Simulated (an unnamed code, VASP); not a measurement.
## As: VASP beside the unnamed code

Contents of POSCAR:

```
As
1.0
    1.7950784285      1.0363890139      5.0542643309
   -1.7950784285      1.0363890139      5.0542643309
    0.0000000000     -2.0727780278      5.0542643309
As
2
Direct
    0.7883402482      0.7883402482      0.7883402482
    0.2116597518      0.2116597518      0.2116597518
```

The input INCAR.step1:

```
  ALGO = Normal
  EDIFF = 1E-4
  ENCUT = 520
  GGA = PE
  ISMEAR = 1
  LASPH = True
  LCHARG = False
  LREAL = False
  LWAVE = True
  NBANDS = 12
  NELM = 60
  PREC = Accurate
  SIGMA = 0.3
```

The input INCAR.step2:

```
  ALGO = Normal
  EDIFF = 1E-7
  ENCUT = 520
  ISIF = 2
  ISMEAR = 1
  ISTART = 1
  LASPH = True
  LCHARG = False
  LMIXTAU = True
  LREAL = False
  LWAVE = False
  METAGGA = R2SCAN
  NBANDS = 12
  NELM = 60
  PREC = Accurate
  SIGMA = 0.3
```

Contents of KPOINTS:

```
k-points
0
Gamma
  10 10 10
```

Input for the unnamed code:

```yaml
crystal:
  lattice:
    - [1.7950784285, 1.0363890139, 5.0542643309]
    - [-1.7950784285, 1.0363890139, 5.0542643309]
    - [0.0, -2.0727780278, 5.0542643309]
  atoms:
    - { symbol: As, position: [0.7883402482, 0.7883402482, 0.7883402482] }
    - { symbol: As, position: [0.2116597518, 0.2116597518, 0.2116597518] }
hamiltonian:
  xc: r2scan
  pseudopotentials:
    kind: paw
    paw:
      As: "pseudopotentials/As.paw"
basis:
  ecutwfc: 500
  fft_grid_basis: typed
kpoints:
  mp_grid: { grid: [10, 10, 10], shift: [0, 0, 0] }
magnetization:
  spin_polarized: false
scf:
  occupations: { method: methfessel_paxton, width: 0.3 }
  lower_state_search: "off"
output:
  stress: true
  write_density: true
  write_potential: true
  elf: true
  volumetric_format: npy
```

Alike in both runs: task single point; functional r2SCAN; k mesh 10 × 10 × 10; occupations methfessel-paxton of order 1, width 0.3 eV; no spin polarisation.

|  | VASP | unnamed code |
| --- | --- | --- |
| version | VASP 6.6.1 | unnamed code |
| potentials or method | VASP PAW PBE potentials, release 64 (As) | plane waves (500 eV) with PAW, scalar-relativistic |
| plane-wave cutoff (eV) | 520 | 500 |
| valence electrons in the cell | 10 | 30 |

The unnamed code gave:

| Quantity | Value |
| --- | --- |
| pressure (GPa) | 0.0 |
| traceless stress, the component that is largest in VASP (GPa) | 0.07 |

Task: What did VASP give for the same quantities?

Result: Pressure (GPa): 0.1; traceless stress, the component that is largest in VASP (GPa): 0.15.

VASP's potentials were made for PBE, not for r2SCAN. VASP's potentials hold 10 valence electrons a cell and the unnamed code's 30, so a difference there can come from the potentials and not from the codes.

Run times:

- unnamed code: 10 s of wall time on 2 threads of an Arm Neoverse V1, started by `dft run input.yaml --threads 2 --pin off --max-ram 5120MiB --backend cpu --events-out ev --progress --plain --runs-dir out`.

Each time is that of a single run on a host shared with other jobs, which can slow it. A time includes anything else that the run computed. The unnamed code was a development build. These times show the scale of the cost.
